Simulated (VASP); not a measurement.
# CdF2 in VASP: a series of runs, part 2 of 2

VASP 6.6.1.

**5. Single point, r2SCAN (uniaxial z strain -1.0%)**

POSCAR

```
CdF2
1.0
    0.0000000000      2.6941776783      2.6672359015
    2.6941776783      0.0000000000      2.6672359015
    2.6941776783      2.6941776783      0.0000000000
Cd F
1 2
Direct
    0.0000000000      0.0000000000      0.0000000000
    0.2500000000      0.2500000000      0.2500000000
    0.7500000000      0.7500000000      0.7500000000
```

INCAR.step1

```
PREC = Accurate
ENCUT = 520
ISMEAR = 0
SIGMA = 0.01
LREAL = False
LASPH = True
NELM = 60
NBANDS = 20
GGA = PE
ALGO = Normal
EDIFF = 1E-4
LWAVE = True
LCHARG = False
```

INCAR.step2

```
PREC = Accurate
ENCUT = 520
EDIFF = 1E-6
ISMEAR = 0
SIGMA = 0.01
LREAL = False
LASPH = True
NELM = 60
ALGO = Normal
ISIF = 2
LWAVE = False
LCHARG = False
METAGGA = R2SCAN
LMIXTAU = True
NBANDS = 20
ISTART = 1
```

KPOINTS

```
Automatic mesh
0
Gamma
  8 8 8
```

Potentials or basis: VASP PAW PBE potentials, release 64 (Cd, F).

Launch:

```
> cat potpaw_PBE.64/Cd/POTCAR potpaw_PBE.64/F/POTCAR > POTCAR
> cp INCAR.step1 INCAR
> mpirun -np 1 vasp_std > vasp.out
> cp INCAR.step2 INCAR
> mpirun -np 1 vasp_std > vasp.out
```

OUTCAR:

```text
PREC = Accurate
   ENCUT = 520
   EDIFF = 1E-6
   ISMEAR = 0
   LREAL = False
   LASPH = True
   NELM = 60
   ISIF = 2
   METAGGA = R2SCAN
   ISTART = 1

 ion  position               nearest neighbor table
   1  0.000  0.000  0.000-   3 2.33   3 2.33   3 2.33   2 2.33   3 2.33   2 2.33   2 2.33   2 2.33

   2  0.250  0.250  0.250-   1 2.33   1 2.33   1 2.33   1 2.33
   3  0.750  0.750  0.750-   1 2.33   1 2.33   1 2.33   1 2.33

  LATTYP: Found a body centered tetragonal cell.
 ALAT       =     3.8101426121
 C/A-ratio  =     1.4000714267

  Lattice vectors:

 A1 = (   0.0000000000,  -2.6941776783,  -2.6672359015)
 A2 = (   0.0000000000,   2.6941776783,  -2.6672359015)
 A3 = (   2.6941776783,   0.0000000000,   2.6672359015)

Analysis of symmetry for initial positions (statically):
=====================================================================
 Subroutine PRICEL returns:
 Original cell was already a primitive cell.
[... 158 lines left out ...]
  volume of cell :       38.72
 maximum number of plane-waves:      1052
   NGX = 15   NGY = 15   NGZ = 15

 number of electron      25.9999997 magnetization

 Free energy of the ion-electron system (eV)
  ---------------------------------------------------
  ext. energy  EPLUGINS =         0.00000000
  ---------------------------------------------------
  free energy    TOTEN  =       -33.71367763 eV

  energy without entropy =      -33.71367763  energy(sigma->0) =      -33.71367763

 E-fermi :  -1.6539     XC(G=0): -11.1058

 val. band max:       -1.7882915679   @ k =  -0.2500   0.5000   0.2500
 cond. band min:       1.9920551356   @ k =   0.0000   0.0000   0.0000
 fundamental gap:      3.7803467035
 Fermi energy:        -1.6539227155

 k-point     1 :       0.0000    0.0000    0.0000
  band No.  band energies     occupation
      1     -23.7883      2.00000
      2     -22.6947      2.00000
      3      -7.4560      2.00000
      4      -7.4560      2.00000
      5      -7.4511      2.00000
      6      -6.1726      2.00000
[... 541 lines left out ...]
     19      18.4910      0.00000
     20      20.0101      0.00000

 [... further k-points ...]
[... 5 lines left out ...]
  --------------------------------------------------------------------------------------
  -------------------------------------------------------------------------------------
  Total        0.4421764      0.4421764      0.7241914      0.0000000      0.0000000     -0.0000000
  in kB       18.2962571     18.2962571     29.9653997      0.0000000      0.0000000     -0.0000000
  external PRESSURE =      22.1859713 kB  Pullay stress =       0.0000000 kB

 VOLUME and BASIS-vectors are now :
 -----------------------------------------------------------------------------
  energy-cutoff  :      520.00
  volume of cell :       38.72
      direct lattice vectors                 reciprocal lattice vectors
     0.000000000  2.694177678  2.667235901    -0.185585384  0.185585384  0.187459984
     2.694177678  0.000000000  2.667235901     0.185585384 -0.185585384  0.187459984
     2.694177678  2.694177678  0.000000000     0.185585384  0.185585384 -0.187459984

 POSITION                                       TOTAL-FORCE (eV/Angst)
 -----------------------------------------------------------------------------------
      0.00000      0.00000      0.00000         0.000000      0.000000      0.000000
      1.34709      1.34709      1.33362        -0.000000      0.000000      0.000000
      4.04127      4.04127      4.00085         0.000000      0.000000     -0.000000
 -----------------------------------------------------------------------------------
    total drift:                                0.000000      0.000000      0.000000

  FREE ENERGIE OF THE ION-ELECTRON SYSTEM (eV)
  ---------------------------------------------------
  free  energy   TOTEN  =       -33.7136776331 eV

  energy  without entropy=      -33.7136776331  energy(sigma->0) =      -33.71367763
```

Wall time 72 s (1 thread of AMD EPYC 9R45 (Zen 5), shared host); peak memory 0.16 GiB.

Results:

* Free energy: -33.7137 eV
* Pressure: 2.2 GPa
* Band gap on the k mesh: 3.78 eV (least direct gap 4.26 eV)

Stress tensor (GPa, compression positive):
```
1.83 0.00 0.00
0.00 1.83 0.00
0.00 0.00 3.00
```

Levels at points of the mesh, in eV from the valence-band top:
```
           k point  band 9  band 10  band 11  band 12  band 13  band 14  band 15  band 16  band 17  band 18
(0.00, 0.00, 0.00)   -1.05    -0.96    -0.52    -0.48    -0.48     3.78    13.64    13.66    13.66    18.01
(0.50, 0.00, 0.00)   -2.33    -1.91    -1.88    -0.40    -0.40     8.06     9.72    15.64    15.72    18.97
(0.50, 0.50, 0.00)   -3.04    -3.04    -0.50    -0.11    -0.11     8.94    10.58    12.21    15.36    15.36
(0.50, 0.00, 0.50)   -3.04    -3.01    -0.56    -0.11    -0.08     8.96    10.61    12.20    15.34    15.47
```

Caveat: the cell differs from its parent crystal (uniaxial z strain -1.0%); the PAW data sets were made with another functional, which shifts forces and pressure a little. A k mesh can miss the band edges.

**6. Overview**

| level | cell | smearing | gap on the mesh (eV) | pressure (GPa) |
| --- | --- | --- | --- | --- |
| PBE | a = 3.791, b = 3.791, c = 3.810 Å, angles 59.8, 59.8, 60.3°, 3 atoms, atomic positions A | fermi-dirac 0.02 eV | 3.10 | 7.4 |
| PBE | a = 3.810, b = 3.858, c = 3.858 Å, angles 59.2, 60.4, 60.4°, 3 atoms, atomic positions A | fermi-dirac 0.02 eV | 2.95 | 3.3 |
| PBE | a = 3.800 Å, angles 60.5°, 3 atoms, atomic positions B | fermi-dirac 0.02 eV | 3.06 | 5.8 |
| r2SCAN | a = 3.791, b = 3.791, c = 3.810 Å, angles 59.8, 59.8, 60.3°, 3 atoms, atomic positions A | gaussian 0.01 eV | 3.78 | 2.2 |

Alike in all rows: task single point; potentials or basis VASP PAW PBE potentials, release 64 (Cd, F); no spin polarisation; k mesh 8 × 8 × 8; cutoff (eV) 520.

Caveats: the cell stands under pressure (at least some runs); the PAW data sets were made with another functional, which shifts forces and pressure a little (at least some runs).

Total energies depend on the potentials used, so only differences within one code and one set of settings carry meaning.
